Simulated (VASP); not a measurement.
# LiFeSe2S8 (C2/m) in VASP: single point with PBEsol

Aim: the single point of LiFeSe2S8 with PBEsol.

Program: VASP 6.6.1. These are calculated values, not measurements. Logs are shortened: lines on timing, memory, paths and dates and some standing lists are left out, and cuts for length are marked.

## Step 1: The cell of the first run

Symmetry: C2/m, No. 12, monoclinic system. The conventional cell has a = 9.694 Å, b = 6.389 Å, c = 8.452 Å, α = 90.00°, β = 92.44°, γ = 90.00°. Within 3.9 Å of Li (site symmetry 2/m) lie 10 S at 2.87 to 3.85 Å. Fe (site symmetry 2/m) has 6 S at 2.30 to 2.38 Å within 3.0 Å. Within 2.5 Å of Se (site symmetry m) lie 4 S at 1.89 to 1.95 Å. S (site symmetry m) has 1 Se at 1.93 Å and 1 Fe at 2.30 Å within 2.6 Å. S (site symmetry m) has 1 Se at 1.89 Å within 2.5 Å. Within 2.6 Å of S (site symmetry 1) lie 1 Se at 1.95 Å and 1 Fe at 2.38 Å.

## Step 2: Single point, PBEsol

File POSCAR:

```
LiFeSe2S8
1.0
    4.8471337300      3.1947149400      0.0000000000
    4.8471337300     -3.1947149400      0.0000000000
    0.3598224300      0.0000000000     -8.4440468600
Li Fe Se S
1 1 2 8
Direct
    0.0000000000      0.0000000000      0.5000000000
    0.0000000000      0.0000000000      0.0000000000
    0.3652000000      0.3652000000      0.7758900000
    0.6348000000      0.6348000000      0.2241100000
    0.2362000000      0.2362000000      0.9565000000
    0.7638000000      0.7638000000      0.0435000000
    0.2862000000      0.2862000000      0.5754000000
    0.7138000000      0.7138000000      0.4246000000
    0.7285000000      0.2359000000      0.7952000000
    0.7641000000      0.2715000000      0.2048000000
    0.2715000000      0.7641000000      0.2048000000
    0.2359000000      0.7285000000      0.7952000000
```

File INCAR.step1:

```
ALGO = Fast
EDIFF = 1E-6
ENCUT = 520
GGA = PS
ISIF = 2
ISMEAR = 1
LASPH = True
LCHARG = True
LMAXMIX = 4
LREAL = False
LWAVE = False
NBANDS = 48
NELM = 100
PREC = Accurate
SIGMA = 0.0541
```

File KPOINTS.step1:

```
k-points
0
Gamma
  4 4 2
```

File INCAR.step2:

```
ALGO = Fast
EDIFF = 1E-6
ENCUT = 520
GGA = PS
ICHARG = 11
ISIF = 2
ISMEAR = -5
LASPH = True
LCHARG = False
LMAXMIX = 4
LORBIT = 11
LREAL = False
LWAVE = False
NEDOS = 1001
NELM = 100
PREC = Accurate
SIGMA = 0.0541
```

File KPOINTS.step2:

```
k-points
0
Gamma
  6 6 3
```

Potentials or basis: VASP PAW PBE potentials, release 64 (Li_sv, Fe, Se, S).

Started as:

```console
$ cat potpaw_PBE.64/Li_sv/POTCAR potpaw_PBE.64/Fe/POTCAR potpaw_PBE.64/Se/POTCAR potpaw_PBE.64/S/POTCAR > POTCAR
$ cp INCAR.step1 INCAR
$ cp KPOINTS.step1 KPOINTS
$ mpirun -np 1 vasp_std > vasp.out
$ cp INCAR.step2 INCAR
$ cp KPOINTS.step2 KPOINTS
$ mpirun -np 1 vasp_std > vasp.out
```

OUTCAR:

```text
EDIFF = 1E-6
   ENCUT = 520
   GGA = PS
   ICHARG = 11
   ISIF = 2
   ISMEAR = -5
   LASPH = True
   LORBIT = 11
   LREAL = False
   NELM = 100
   PREC = Accurate

 ion  position               nearest neighbor table
   1  0.000  0.000  0.500-
   2  0.000  0.000  0.000-   5 2.30   6 2.30   9 2.38  10 2.38  11 2.38  12 2.38
   3  0.365  0.365  0.776-   7 1.89   5 1.93   9 1.95  12 1.95
   4  0.635  0.635  0.224-   8 1.89   6 1.93  10 1.95  11 1.95
   5  0.236  0.236  0.956-   3 1.93   2 2.30
   6  0.764  0.764  0.044-   4 1.93   2 2.30
   7  0.286  0.286  0.575-   3 1.89
   8  0.714  0.714  0.425-   4 1.89
   9  0.728  0.236  0.795-   3 1.95   2 2.38
  10  0.764  0.272  0.205-   4 1.95   2 2.38
  11  0.272  0.764  0.205-   4 1.95   2 2.38
  12  0.236  0.728  0.795-   3 1.95   2 2.38

  LATTYP: Found a base centered monoclinic cell.
 ALAT       =     9.6942674600
 B/A-ratio  =     0.6590936248
 C/A-ratio  =     0.8718255293
 COS(beta)  =    -0.0425739212

  Lattice vectors:

 A1 = (  -4.8471337300,  -3.1947149400,   0.0000000000)
 A2 = (  -4.8471337300,   3.1947149400,   0.0000000000)
 A3 = (   0.3598224300,   0.0000000000,  -8.4440468600)

Analysis of symmetry for initial positions (statically):
=====================================================================
 Subroutine PRICEL returns:
 Original cell was already a primitive cell.

 Routine SETGRP: Setting up the symmetry group for a
 base centered monoclinic supercell.

 Subroutine GETGRP returns: Found  4 space group operations
 (whereof  4 operations were pure point group operations)
 out of a pool of  4 trial point group operations.

The static configuration has the point symmetry C_2h.

Analysis of symmetry for dynamics (positions and initial velocities):
=====================================================================
 Subroutine PRICEL returns:
 Original cell was already a primitive cell.

 Routine SETGRP: Setting up the symmetry group for a
 base centered monoclinic supercell.

 Subroutine GETGRP returns: Found  4 space group operations
 (whereof  4 operations were pure point group operations)
 out of a pool of  4 trial point group operations.

The dynamic configuration has the point symmetry C_2h.

 Subroutine INISYM returns: Found  4 space group operations
 (whereof  4 operations are pure point group operations),
 and found     1 'primitive' translations

----------------------------------------------------------------------------------------

                                     Primitive cell

  volume of cell :     261.5157

  direct lattice vectors                    reciprocal lattice vectors
     4.847133730  3.194714940  0.000000000     0.103153746  0.156508486  0.004395645
     4.847133730 -3.194714940  0.000000000     0.103153746 -0.156508486  0.004395645
     0.359822430  0.000000000 -8.444046860     0.000000000  0.000000000 -0.118426628

  length of vectors
     5.805248396  5.805248396  8.451709860     0.187496462  0.187496462  0.118426628

  position of ions in fractional coordinates (direct lattice)
     0.000000000  0.000000000  0.500000000
     0.000000000  0.000000000  0.000000000
     0.365200000  0.365200000  0.775890000
     0.634800000  0.634800000  0.224110000
     0.236200000  0.236200000  0.956500000
     0.763800000  0.763800000  0.043500000
     0.286200000  0.286200000  0.575400000
     0.713800000  0.713800000  0.424600000
     0.728500000  0.235900000  0.795200000
     0.764100000  0.271500000  0.204800000
     0.271500000  0.764100000  0.204800000
     0.235900000  0.728500000  0.795200000

  ion indices of the primitive-cell ions
   primitive index   ion index
                 1           1
                 2           2
                 3           3
                 4           4
                 5           5
                 6           6
[... 26 lines left out ...]
     0.000000000  0.000000000  0.000000000

 TETIRR: Found    165 inequivalent tetrahedra from      648

 Subroutine IBZKPT returns following result:
 ===========================================

 Found     34 irreducible k-points:

 Following reciprocal coordinates:
            Coordinates               Weight
  0.000000  0.000000  0.000000      1.000000
  0.166667  0.000000 -0.000000      4.000000
  0.333333 -0.000000 -0.000000      4.000000
  0.500000  0.000000  0.000000      2.000000
  0.166667  0.166667  0.000000      2.000000
  0.333333  0.166667  0.000000      4.000000
[... 16 lines left out ...]
 -0.333333  0.166667  0.333333      4.000000
 -0.166667  0.166667  0.333333      4.000000
 [... further k-points ...]
   k-points           NKPTS =     34   k-points in BZ     NKDIM =     34   number of bands    NBANDS=     42
   number of dos      NEDOS =   1001   number of ions     NIONS =     12
   total plane-waves  NPLWV = 147456
   dimension x,y,z NGX =    48 NGY =   48 NGZ =   64
   dimension x,y,z NGXF=    96 NGYF=   96 NGZF=  128
   ions per type =               1   1   2   8
   NGX,Y,Z   is equivalent  to a cutoff of  13.75, 13.75, 12.59 a.u.
   NGXF,Y,Z  is equivalent  to a cutoff of  27.49, 27.49, 25.18 a.u.
 SYSTEM =  unknown system
   PREC   = accura    normal or accurate (medium, high low for compatibility)
   ISTART =      0    job   : 0-new  1-cont  2-samecut
   ICHARG =     11    charge: 1-file 2-atom 10-const
   ISPIN  =      1    spin polarized calculation?
   LNONCOLLINEAR =      F non collinear calculations
   LSORBIT =      F    spin-orbit coupling
   LASPH  =      T    aspherical Exc in radial PAW
   ENCUT  =  520.0 eV  38.22 Ry    6.18 a.u.  10.79 10.79 15.71*2*pi/ulx,y,z
   NELM   =    100;   NELMIN=  2; NELMDL=  0     # of ELM steps
   EDIFF  = 0.1E-05   stopping-criterion for ELM
   LREAL  =      F    real-space projection
   EDIFFG = 0.1E-04   stopping-criterion for IOM
   NSW    =      0    number of steps for IOM
   IBRION =     -1    ionic relax: 0-MD 1-quasi-New 2-CG
   NFREE  =      0    steps in history (QN), initial steepest desc. (CG)
   ISIF   =      2    stress and relaxation
   ISYM   =      2    0-nonsym 1-usesym 2-fastsym
   POTIM  = 0.5000    time-step for ionic-motion
   TEBEG  =    0.0;   TEEND  =   0.0 temperature during run
   PSTRESS=    0.0 pullay stress
   NELECT =      71.0000    total number of electrons
   NUPDOWN=      -1.0000    fix difference up-down
   EMIN   =  10.00;   EMAX   =-10.00  energy-range for DOS
   EFERMI =   0.00;   METHOD = LEGACY
   ISMEAR =    -5;   SIGMA  =   0.05  broadening in eV -4-tet -1-fermi 0-gaus
   EFERMI_NEDOS =   21; number of points for ismear=-14 and -15
   IALGO  =     68    algorithm
   IMIX   =      4    mixing-type and parameters
     AMIX     =   0.40;   BMIX     =  1.00
     AMIX_MAG =   1.60;   BMIX_MAG =  1.00
  volume/ion in A,a.u.               =      21.79       147.07
  Fermi-wavevector in a.u.,A,eV,Ry     =   1.060055  2.003213 15.289090  1.123716
  Thomas-Fermi vector in A             =   2.195422
   LORBIT       =     11    0 simple, 1 ext, 2 COOP (PROOUT), +10 PAW based schemes
   GGA     = PS    functional components
   LHFCALC =     F    Hartree Fock is set to
   AEXX    =    0.0000 exact exchange contribution
   IVDW    =     0    specifies the selected vdW correction
   LEPSILON=     F    determine dielectric tensor
   LRPA    =     F    only Hartree local field effects (RPA)
 non-spin polarized calculation
 RMM-DIIS sequential band-by-band and
 Fermi weights with tetrahedron method with Bloechl corrections
  energy-cutoff  :      520.00
  volume of cell :      261.52
 maximum number of plane-waves:      7060
 NGX is ok and might be reduce to    48

 number of electron      70.9999998 magnetization

 Free energy of the ion-electron system (eV)
  ---------------------------------------------------
  ext. energy  EPLUGINS =         0.00000000
  ---------------------------------------------------
  free energy    TOTEN  =       -44.86723734 eV

  energy without entropy =      -44.86723734  energy(sigma->0) =      -44.86723734

 E-fermi :   3.1431     XC(G=0):  -8.9537

 val. band max:        3.1463975589   @ k =  -0.3333   0.1667   0.3333
 cond. band min:       3.1519179845   @ k =  -0.1667   0.5000   0.3333
 fundamental gap:      0.0055204257
 Fermi energy:         3.1431143936

 k-point     1 :       0.0000    0.0000    0.0000
  band No.  band energies     occupation
      1     -42.9826      2.00000
      2     -16.6909      2.00000
      3     -16.6020      2.00000
      4     -11.0387      2.00000
      5     -10.6244      2.00000
      6     -10.5824      2.00000
[... 1069 lines left out ...]
     41       6.7038      0.00000
     42       7.0342      0.00000

 [... further k-points ...]

------------------------ aborting loop because EDIFF is reached ----------------------------------------

  FORCE on cell =-STRESS in cart. coord.  units (eV):
  Direction    XX          YY          ZZ          XY          YZ          ZX
  --------------------------------------------------------------------------------------
  -------------------------------------------------------------------------------------
  Total       25.9325308     25.3556170     33.4746686      0.0000000      0.0000000      0.2766530
  in kB      158.8757959    155.3413302    205.0827456      0.0000000      0.0000000      1.6949164
  external PRESSURE =     173.0999572 kB  Pullay stress =       0.0000000 kB

 VOLUME and BASIS-vectors are now :
 -----------------------------------------------------------------------------
  energy-cutoff  :      520.00
  volume of cell :      261.52
      direct lattice vectors                 reciprocal lattice vectors
     4.847133730  3.194714940  0.000000000     0.103153746  0.156508486  0.004395645
     4.847133730 -3.194714940  0.000000000     0.103153746 -0.156508486  0.004395645
     0.359822430  0.000000000 -8.444046860     0.000000000  0.000000000 -0.118426628

 POSITION                                       TOTAL-FORCE (eV/Angst)
 -----------------------------------------------------------------------------------
      0.17991      0.00000     -4.22202        -0.000000      0.000000      0.000000
      0.00000      0.00000      0.00000        -0.000000     -0.000000      0.000000
      3.81953      0.00000     -6.55165        -1.021811      0.000000     -0.494835
      6.23456      0.00000     -1.89240         1.021811      0.000000      0.494835
      2.63396      0.00000     -8.07673        -4.288749      0.000000     -6.289750
      7.42013      0.00000     -0.36732         4.288749      0.000000      6.289750
      2.98154      0.00000     -4.85870        -2.755038      0.000000      6.442343
      7.07255      0.00000     -3.58534         2.755038      0.000000     -6.442343
      4.96071      1.57372     -6.71471         3.904367      5.699943     -0.316419
      5.09338      1.57372     -1.72934        -3.904367      5.699943      0.316419
      5.09338     -1.57372     -1.72934        -3.904367     -5.699943      0.316419
      4.96071     -1.57372     -6.71471         3.904367     -5.699943     -0.316419
 -----------------------------------------------------------------------------------
    total drift:                                0.000000      0.000000      0.000000

  FREE ENERGIE OF THE ION-ELECTRON SYSTEM (eV)
  ---------------------------------------------------
  free  energy   TOTEN  =       -44.8672373447 eV

  energy  without entropy=      -44.8672373447  energy(sigma->0) =      -44.86723734

 total charge

# of ion       s       p       d       tot
------------------------------------------
    1        1.997   0.019   0.000   2.016
    2        0.349   0.435   6.331   7.116
    3        1.419   2.463   0.566   4.448
    4        1.419   2.463   0.566   4.448
    5        1.358   2.410   0.000   3.768
    6        1.358   2.410   0.000   3.768
    7        1.361   2.442   0.000   3.803
    8        1.361   2.442   0.000   3.803
    9        1.355   2.412   0.000   3.767
   10        1.355   2.412   0.000   3.767
   11        1.355   2.412   0.000   3.767
   12        1.355   2.412   0.000   3.767
--------------------------------------------------
tot         16.044  24.733   7.463  48.240
```

Wall time 9.1 min (1 thread of Intel Xeon 6975P-C (Granite Rapids), shared host); peak memory 0.57 GiB.

What came out:

* Valence electrons inside the program's atomic spheres: Li 2.02; Fe 7.12; Se 4.45; S 3.77, 3.80 (each value once)

Caveat: the k points lie up to 0.37 Å⁻¹ apart; the cutoff is under 1.25 times the usual one of these potentials, so pressure, stress and relaxed cells hold a basis-set (Pulay) error; the PAW data sets were made with another functional, which shifts forces and pressure a little; the run has no spin polarisation; tetrahedron occupations give inexact forces and stress in metals. Spin polarisation is off, so any magnetic state and its effect on volume and gap are missing.
